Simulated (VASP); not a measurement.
# BeCd2S3 in VASP: notebook

The runs below take BeCd2S3 through single point, with PBE.

Everything below comes from runs of VASP 6.6.1. Logs are shortened: lines on timing, memory, paths and dates and some standing lists are left out, and cuts for length are marked.

**1. The cell of the first run**

The structure is tetragonal, space group P-4m2 (No. 115). Conventional cell: a = 5.105 Å, b = 5.105 Å, c = 7.037 Å, α = 90.00°, β = 90.00°, γ = 90.00°. Be (site symmetry -4m2) has 4 Cd at 2.55 Å within 3.4 Å. Cd (site symmetry 2mm) has 2 Be at 2.55 Å and 4 S at 2.84 to 2.93 Å within 3.4 Å. S (site symmetry 2mm) has 2 S at 2.18 to 2.68 Å and 4 Cd at 2.84 to 2.93 Å within 3.0 Å. Within 2.9 Å of S (site symmetry -4m2) lie 2 S at 2.18 Å.

The cell was generated, and may not be a known phase.

**2. Single point, PBE**

The input, INCAR:

```
SYSTEM = BeCd2S3
PREC = Accurate ; ENCUT = 600
EDIFF = 1E-6 ; ISMEAR = 0
SIGMA = 0.15 ; LREAL = .False.
LASPH = .True. ; NELM = 120
ALGO = Normal ; ISIF = 2
LWAVE = .False. ; LCHARG = .False.
GGA = PE ; NBANDS = 31
GGA_COMPAT = .False.
```

The input, KPOINTS:

```
regular mesh
0
Gamma
  3 3 2
  0 0 0
```

The input, POSCAR:

```
BeCd2S3
1.0
    5.1051879402      0.0000000000      0.0000000000
    0.0000000000      5.1051879402      0.0000000000
    0.0000000000      0.0000000000      7.0367024247
Be Cd S
1 2 3
Direct
    0.5000000000      0.5000000000      0.5000000000
    0.0000000000      0.5000000000      0.4850406211
    0.5000000000      0.0000000000      0.5149593789
    0.0000000000      0.0000000000      0.6906011117
    0.0000000000      0.0000000000      0.3093988883
    0.0000000000      0.0000000000      0.0000000000
```

Potentials or basis: VASP PAW PBE potentials, release 64 (Be, Cd, S).

Launch:

```
cat potpaw_PBE.64/Be/POTCAR potpaw_PBE.64/Cd/POTCAR potpaw_PBE.64/S/POTCAR > POTCAR
mpirun -np 1 vasp_std > vasp.out
```

OUTCAR:

```text
SYSTEM = BeCd2S3
   PREC = Accurate
   ENCUT = 600
   EDIFF = 1E-6
   ISMEAR = 0
   LREAL = .False.
   LASPH = .True.
   NELM = 120
   ISIF = 2
   GGA = PE

 ion  position               nearest neighbor table
   1  0.500  0.500  0.500-   2 2.55   3 2.55   3 2.55   2 2.55
   2  0.000  0.500  0.485-   1 2.55   1 2.55   5 2.84   5 2.84   4 2.93   4 2.93   3 3.62   3 3.62
                             3 3.62   3 3.62
   3  0.500  0.000  0.515-   1 2.55   1 2.55   4 2.84   4 2.84   5 2.93   5 2.93   2 3.62   2 3.62
                             2 3.62   2 3.62
   4  0.000  0.000  0.691-   6 2.18   5 2.68   3 2.84   3 2.84   2 2.93   2 2.93
   5  0.000  0.000  0.309-   6 2.18   4 2.68   2 2.84   2 2.84   3 2.93   3 2.93
   6  0.000  0.000  0.000-   4 2.18   5 2.18

  LATTYP: Found a simple tetragonal cell.
 ALAT       =     5.1051879402
 C/A-ratio  =     1.3783434630

  Lattice vectors:

 A1 = (   5.1051879402,   0.0000000000,   0.0000000000)
 A2 = (   0.0000000000,   5.1051879402,   0.0000000000)
 A3 = (   0.0000000000,   0.0000000000,   7.0367024247)

Analysis of symmetry for initial positions (statically):
=====================================================================
 Subroutine PRICEL returns:
 Original cell was already a primitive cell.

 Routine SETGRP: Setting up the symmetry group for a
 simple tetragonal supercell.

 Subroutine GETGRP returns: Found  8 space group operations
 (whereof  8 operations were pure point group operations)
 out of a pool of 16 trial point group operations.

The static configuration has the point symmetry D_2d.

Analysis of symmetry for dynamics (positions and initial velocities):
=====================================================================
 Subroutine PRICEL returns:
 Original cell was already a primitive cell.

 Routine SETGRP: Setting up the symmetry group for a
 simple tetragonal supercell.

 Subroutine GETGRP returns: Found  8 space group operations
 (whereof  8 operations were pure point group operations)
 out of a pool of 16 trial point group operations.

The dynamic configuration has the point symmetry D_2d.

 Subroutine INISYM returns: Found  8 space group operations
 (whereof  8 operations are pure point group operations),
 and found     1 'primitive' translations

----------------------------------------------------------------------------------------

                                     Primitive cell

  volume of cell :     183.3972

  direct lattice vectors                    reciprocal lattice vectors
     5.105187940  0.000000000  0.000000000     0.195879175  0.000000000  0.000000000
     0.000000000  5.105187940  0.000000000     0.000000000  0.195879175  0.000000000
     0.000000000  0.000000000  7.036702425     0.000000000  0.000000000  0.142112021

  length of vectors
     5.105187940  5.105187940  7.036702425     0.195879175  0.195879175  0.142112021

  position of ions in fractional coordinates (direct lattice)
     0.500000000  0.500000000  0.500000000
     0.000000000  0.500000000  0.485040621
     0.500000000  0.000000000  0.514959379
     0.000000000  0.000000000  0.690601112
     0.000000000  0.000000000  0.309398888
     0.000000000  0.000000000  0.000000000

  ion indices of the primitive-cell ions
   primitive index   ion index
                 1           1
                 2           2
                 3           3
                 4           4
                 5           5
                 6           6

----------------------------------------------------------------------------------------

 KPOINTS: regular mesh

Automatic generation of k-mesh.
 Grid dimensions read from file:
 generate k-points for:    3    3    2

 Generating k-lattice:

  Cartesian coordinates                     Fractional coordinates (reciprocal lattice)
     0.065293058  0.000000000  0.000000000     0.333333333  0.000000000  0.000000000
     0.000000000  0.065293058  0.000000000     0.000000000  0.333333333  0.000000000
     0.000000000  0.000000000  0.071056010     0.000000000  0.000000000  0.500000000

  Length of vectors
     0.065293058  0.065293058  0.071056010

  Shift w.r.t. Gamma in fractional coordinates (k-lattice)
     0.000000000  0.000000000  0.000000000

 Subroutine IBZKPT returns following result:
 ===========================================

 Found      6 irreducible k-points:

 Following reciprocal coordinates:
            Coordinates               Weight
  0.000000  0.000000  0.000000      1.000000
  0.333333  0.000000  0.000000      4.000000
  0.333333  0.333333  0.000000      4.000000
  0.000000  0.000000  0.500000      1.000000
  0.333333  0.000000  0.500000      4.000000
  0.333333  0.333333  0.500000      4.000000
   k-points           NKPTS =      6   k-points in BZ     NKDIM =      6   number of bands    NBANDS=     31
   number of dos      NEDOS =    301   number of ions     NIONS =      6
   total plane-waves  NPLWV =  98784
   dimension x,y,z NGX =    42 NGY =   42 NGZ =   56
   dimension x,y,z NGXF=    84 NGYF=   84 NGZF=  112
   ions per type =               1   2   3
   NGX,Y,Z   is equivalent  to a cutoff of  13.68, 13.68, 13.23 a.u.
   NGXF,Y,Z  is equivalent  to a cutoff of  27.35, 27.35, 26.46 a.u.
 SYSTEM =  BeCd2S3
   PREC   = accura    normal or accurate (medium, high low for compatibility)
   ISTART =      0    job   : 0-new  1-cont  2-samecut
   ICHARG =      2    charge: 1-file 2-atom 10-const
   ISPIN  =      1    spin polarized calculation?
   LNONCOLLINEAR =      F non collinear calculations
   LSORBIT =      F    spin-orbit coupling
   LASPH  =      T    aspherical Exc in radial PAW
   ENCUT  =  600.0 eV  44.10 Ry    6.64 a.u.  10.20 10.20 14.05*2*pi/ulx,y,z
   NELM   =    120;   NELMIN=  2; NELMDL= -5     # of ELM steps
   EDIFF  = 0.1E-05   stopping-criterion for ELM
   LREAL  =      F    real-space projection
   EDIFFG = 0.1E-04   stopping-criterion for IOM
   NSW    =      0    number of steps for IOM
   IBRION =     -1    ionic relax: 0-MD 1-quasi-New 2-CG
   NFREE  =      0    steps in history (QN), initial steepest desc. (CG)
   ISIF   =      2    stress and relaxation
   ISYM   =      2    0-nonsym 1-usesym 2-fastsym
   POTIM  = 0.5000    time-step for ionic-motion
   TEBEG  =    0.0;   TEEND  =   0.0 temperature during run
   PSTRESS=    0.0 pullay stress
   NELECT =      44.0000    total number of electrons
   NUPDOWN=      -1.0000    fix difference up-down
   EMIN   =  10.00;   EMAX   =-10.00  energy-range for DOS
   EFERMI =   0.00;   METHOD = LEGACY
   ISMEAR =     0;   SIGMA  =   0.15  broadening in eV -4-tet -1-fermi 0-gaus
   EFERMI_NEDOS =   21; number of points for ismear=-14 and -15
   IALGO  =     38    algorithm
   IMIX   =      4    mixing-type and parameters
     AMIX     =   0.40;   BMIX     =  1.00
     AMIX_MAG =   1.60;   BMIX_MAG =  1.00
  volume/ion in A,a.u.               =      30.57       206.27
  Fermi-wavevector in a.u.,A,eV,Ry     =   1.017251  1.922326 14.079306  1.034800
  Thomas-Fermi vector in A             =   2.150641
   LORBIT       =      0    0 simple, 1 ext, 2 COOP (PROOUT), +10 PAW based schemes
   GGA     = PE    functional components
   LHFCALC =     F    Hartree Fock is set to
   AEXX    =    0.0000 exact exchange contribution
   IVDW    =     0    specifies the selected vdW correction
   LEPSILON=     F    determine dielectric tensor
   LRPA    =     F    only Hartree local field effects (RPA)
 non-spin polarized calculation
 Gauss-broadening in eV      SIGMA  =   0.15
  energy-cutoff  :      600.00
  volume of cell :      183.40
 maximum number of plane-waves:      6140
 NGX is ok and might be reduce to    42

 number of electron      43.9999993 magnetization

 Free energy of the ion-electron system (eV)
  ---------------------------------------------------
  ext. energy  EPLUGINS =         0.00000000
  ---------------------------------------------------
  free energy    TOTEN  =       -14.23710127 eV

  energy without entropy =      -14.21036877  energy(sigma->0) =      -14.22373502

 E-fermi :   0.7451     XC(G=0):  -7.4806

 val. band max:        0.4935665053   @ k =   0.3333   0.3333   0.5000
 cond. band min:       0.8872505327   @ k =   0.3333   0.0000   0.5000
 fundamental gap:      0.3936840274
 Fermi energy:         0.7451438466

 k-point     1 :       0.0000    0.0000    0.0000
  band No.  band energies     occupation
      1     -14.2650      2.00000
      2     -12.2145      2.00000
      3     -10.8840      2.00000
      4      -8.2038      2.00000
      5      -7.9814      2.00000
      6      -7.8324      2.00000
[... 23 lines left out ...]
     30       7.1005      0.00000
     31       7.5343      0.00000

 k-point     2 :       0.3333    0.0000    0.0000
  band No.  band energies     occupation
      1     -14.2282      2.00000
      2     -12.2385      2.00000
      3     -10.7850      2.00000
      4      -8.0778      2.00000
      5      -7.8855      2.00000
      6      -7.8582      2.00000
[... 23 lines left out ...]
     30       7.2651      0.00000
     31       7.4166      0.00000

 k-point     3 :       0.3333    0.3333    0.0000
  band No.  band energies     occupation
      1     -14.1926      2.00000
      2     -12.2626      2.00000
      3     -10.6800      2.00000
      4      -8.0517      2.00000
      5      -7.9412      2.00000
      6      -7.8850      2.00000
[... 23 lines left out ...]
     30       6.5902      0.00000
     31       7.2952      0.00000

 k-point     4 :       0.0000    0.0000    0.5000
  band No.  band energies     occupation
      1     -13.7920      2.00000
      2     -13.4139      2.00000
      3      -9.1410      2.00000
      4      -8.2214      2.00000
      5      -7.9813      2.00000
      6      -7.9722      2.00000
[... 23 lines left out ...]
     30       5.8339      0.00000
     31       6.5540      0.00000

 k-point     5 :       0.3333    0.0000    0.5000
  band No.  band energies     occupation
      1     -13.7922      2.00000
      2     -13.3434      2.00000
      3      -9.2668      2.00000
      4      -8.1000      2.00000
      5      -7.8855      2.00000
      6      -7.8597      2.00000
[... 23 lines left out ...]
     30       6.0901      0.00000
     31       6.6312      0.00000

 k-point     6 :       0.3333    0.3333    0.5000
  band No.  band energies     occupation
      1     -13.7927      2.00000
      2     -13.2733      2.00000
      3      -9.3714      2.00000
      4      -8.0588      2.00000
      5      -7.9472      2.00000
      6      -7.9409      2.00000
[... 23 lines left out ...]
     30       5.7474      0.00000
     31       6.6901      0.00000

------------------------ aborting loop because EDIFF is reached ----------------------------------------

  FORCE on cell =-STRESS in cart. coord.  units (eV):
  Direction    XX          YY          ZZ          XY          YZ          ZX
  --------------------------------------------------------------------------------------
  -------------------------------------------------------------------------------------
  Total        0.2481891      0.2481891     -0.2103881      0.0000000     -0.0000000      0.0000000
  in kB        2.1682062      2.1682062     -1.8379732      0.0000000     -0.0000000      0.0000000
  external PRESSURE =       0.8328131 kB  Pullay stress =       0.0000000 kB

 VOLUME and BASIS-vectors are now :
 -----------------------------------------------------------------------------
  energy-cutoff  :      600.00
  volume of cell :      183.40
      direct lattice vectors                 reciprocal lattice vectors
     5.105187940  0.000000000  0.000000000     0.195879175  0.000000000  0.000000000
     0.000000000  5.105187940  0.000000000     0.000000000  0.195879175  0.000000000
     0.000000000  0.000000000  7.036702425     0.000000000  0.000000000  0.142112021

 POSITION                                       TOTAL-FORCE (eV/Angst)
 -----------------------------------------------------------------------------------
      2.55259      2.55259      3.51835         0.000000     -0.000000      0.000000
      0.00000      2.55259      3.41309         0.000000      0.000000      0.001297
      2.55259      0.00000      3.62362        -0.000000      0.000000     -0.001297
      0.00000      0.00000      4.85955         0.000000     -0.000000      0.062367
      0.00000      0.00000      2.17715         0.000000      0.000000     -0.062367
      0.00000      0.00000      0.00000         0.000000      0.000000      0.000000
 -----------------------------------------------------------------------------------
    total drift:                                0.000000      0.000000      0.000000

  FREE ENERGIE OF THE ION-ELECTRON SYSTEM (eV)
  ---------------------------------------------------
  free  energy   TOTEN  =       -14.2371012671 eV

  energy  without entropy=      -14.2103687667  energy(sigma->0) =      -14.22373502
```

It took 94 s on 1 thread of Intel Xeon 8259CL, shared host; peak memory 0.31 GiB.

What came out:

- Free energy: -14.2371 eV
- Pressure: 0.1 GPa
- Largest force: 0.062 eV/Å
- Band gap on the k mesh: zero (bands 22 and 23 overlap by 0.57 eV)

Forces on the atoms (eV/Å):
```
Be   0.000  0.000  0.000
Cd   0.000  0.000  0.001
Cd   0.000  0.000 -0.001
S    0.000  0.000  0.062
S    0.000  0.000 -0.062
S    0.000  0.000  0.000
```

Levels at points of the mesh, in eV from the Fermi level:
| k point | band 19 | band 20 | band 21 | band 22 | band 23 | band 24 | band 25 | band 26 |
| --- | --- | --- | --- | --- | --- | --- | --- | --- |
| (0.00, 0.00, 0.00) | -1.92 | -1.92 | -1.29 | -1.29 | -0.43 | 0.75 | 0.75 | 0.78 |
| (0.00, 0.00, 0.50) | -3.07 | -0.42 | 0.15 | 0.15 | 0.27 | 0.50 | 0.50 | 1.11 |

Caveat: the k points lie up to 0.45 Å⁻¹ apart, too coarse for converged energies and pressures of a metal; semilocal functionals underestimate gaps, and a narrow one can read as zero.

(Part 1 of 2 ends here.)

The gap in the log of VASP goes by the Fermi energy; the results here count the filled bands.